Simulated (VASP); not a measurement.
Here is a VASP 6.6.1 calculation.

File POSCAR:

```
CdSe
1.0
    4.3402366643      0.0000000000      0.0000000000
   -2.1701183321      3.7587552097      0.0000000000
    0.0000000000      0.0000000000      7.0778382079
Cd Se
2 2
Direct
    0.6739208957      0.3257838223      0.4986796005
    0.3257838227      0.6739208957      0.9986796006
    0.6619618997      0.3383333821      0.8771803999
    0.3383333825      0.6619618997      0.3771803998
```

The input INCAR.step1:

```
PREC = Accurate
ENCUT = 550
ISMEAR = -1
SIGMA = 0.01
LREAL = F
LASPH = T
NELM = 120
NBANDS = 26
GGA = PE
ALGO = Normal
EDIFF = 1E-5
LWAVE = T
LCHARG = F
GGA_COMPAT = F
```

INCAR.step2

```
PREC = Accurate
ENCUT = 550
EDIFF = 1E-6
ISMEAR = -1
SIGMA = 0.01
LREAL = F
LASPH = T
NELM = 120
ALGO = Normal
ISIF = 2
LWAVE = F
LCHARG = F
METAGGA = R2SCAN
LMIXTAU = T
NBANDS = 26
ISTART = 1
GGA_COMPAT = F
```

KPOINTS

```
regular mesh
0
Gamma
  7 7 4
```

Potentials or basis: VASP PAW PBE potentials, release 64 (Cd, Se).

The run is started by

```console
$ cat potpaw_PBE.64/Cd/POTCAR potpaw_PBE.64/Se/POTCAR > POTCAR
$ cp INCAR.step1 INCAR
$ mpirun -np 1 vasp_std > vasp.out
$ cp INCAR.step2 INCAR
$ mpirun -np 1 vasp_std > vasp.out
```

Predict the pressure.

0.2 GPa.

What does it give for the largest force?

0.120 eV/Å.

Predict the band gap on the k mesh.

1.09 eV.

Forces on the atoms (eV/Å):
```
Cd  -0.069  0.047  0.086
Cd   0.076 -0.036  0.086
Se  -0.047  0.019 -0.086
Se   0.040 -0.031 -0.086
```

Caveat: the PAW data sets were made with another functional, which shifts forces and pressure a little.

The r2SCAN single point behind this (4 atoms in its input) took 15 min on one MPI rank of Intel Xeon 8259CL. The host was shared, so the time is rough.
